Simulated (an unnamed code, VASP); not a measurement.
**One calculation of AlAu2, two programs**

File INCAR:

```
SYSTEM = AlAu2
PREC = Accurate
ENCUT = 520
EDIFF = 1E-6
ISMEAR = 0
SIGMA = 0.15
LREAL = .False.
LASPH = .True.
NELM = 60
ALGO = Fast
ISIF = 2
LWAVE = .False.
LCHARG = .False.
NBANDS = 20
```

The input KPOINTS:

```
regular mesh
0
Gamma
  16 16 16
  0 0 0
```

The input POSCAR:

```
AlAu2
1.0
   -1.6672819666      1.6672819666      4.2514022866
    1.6672819666     -1.6672819666      4.2514022866
    1.6672819666      1.6672819666     -4.2514022866
Al Au
1 2
Direct
    0.0000000000      0.0000000000      0.0000000000
    0.6397166978      0.6397166978      0.0000000000
    0.3602833022      0.3602833022      0.0000000000
```

Input for the unnamed code:

```yaml
crystal:
  lattice:
    - [-1.6672819666, 1.6672819666, 4.2514022866]
    - [1.6672819666, -1.6672819666, 4.2514022866]
    - [1.6672819666, 1.6672819666, -4.2514022866]
  atoms:
    - { symbol: Al, position: [0.0, 0.0, 0.0] }
    - { symbol: Au, position: [0.6397166978, 0.6397166978, 0.0] }
    - { symbol: Au, position: [0.3602833022, 0.3602833022, 0.0] }
basis:
  ecutwfc: 420
kpoints:
  mp_grid: { grid: [16, 16, 16] }
hamiltonian:
  xc: lda
scf:
  occupations: { method: gaussian, width: 0.15 }
output:
  forces: true
  stress: true
  eigenvalues: true
```

Alike in both runs: task single point; functional LDA; k mesh 16 × 16 × 16; occupations gaussian, width 0.15 eV; no spin polarisation.

|  | VASP | unnamed code |
| --- | --- | --- |
| version | VASP 6.6.1 | unnamed code |
| potentials or method | VASP PAW LDA potentials, release 64 (Al, Au) | scalar-relativistic, plane waves, PAW |
| plane-wave cutoff (eV) | 520 | 420 |
| valence electrons in the cell | 25 | 41 |

VASP gave:

```
gap on the k mesh at the Fermi level (eV)                     : none
pressure (GPa)                                                : 11.2
traceless stress, the component that is largest in VASP (GPa) : 21.81
rms of the force components (eV/Å)                            : 2.529
```

Problem. Estimate the unnamed code's values.

Solution. gap on the k mesh at the Fermi level (eV): none; pressure (GPa): 10.8; traceless stress, the component that is largest in VASP (GPa): 21.72; rms of the force components (eV/Å): 2.513.

LDA's correlation is that of Perdew and Zunger in VASP and of Perdew and Wang (1992) in the unnamed code. Atom by atom the forces differ by 0.017 eV/Å (rms over components). A gap of «none» marks a metal or a gap that the smearing closes. VASP's potentials hold 25 valence electrons a cell and the unnamed code's 41, so a difference there can come from the potentials and not from the codes.

Neither program's run includes spin-orbit coupling.

Run times:

- unnamed code: 10 s of wall time on 2 threads of an Arm Neoverse V1, started by `dft run input.yaml --threads 2 --pin off --max-ram 4096MiB --backend cpu --events-out ev --progress --plain --runs-dir out`.

Each time is that of a single run on a host shared with other jobs, which can slow it. A run may also have computed things that aren't shown. The unnamed code was a development build. These times show the scale of the cost.
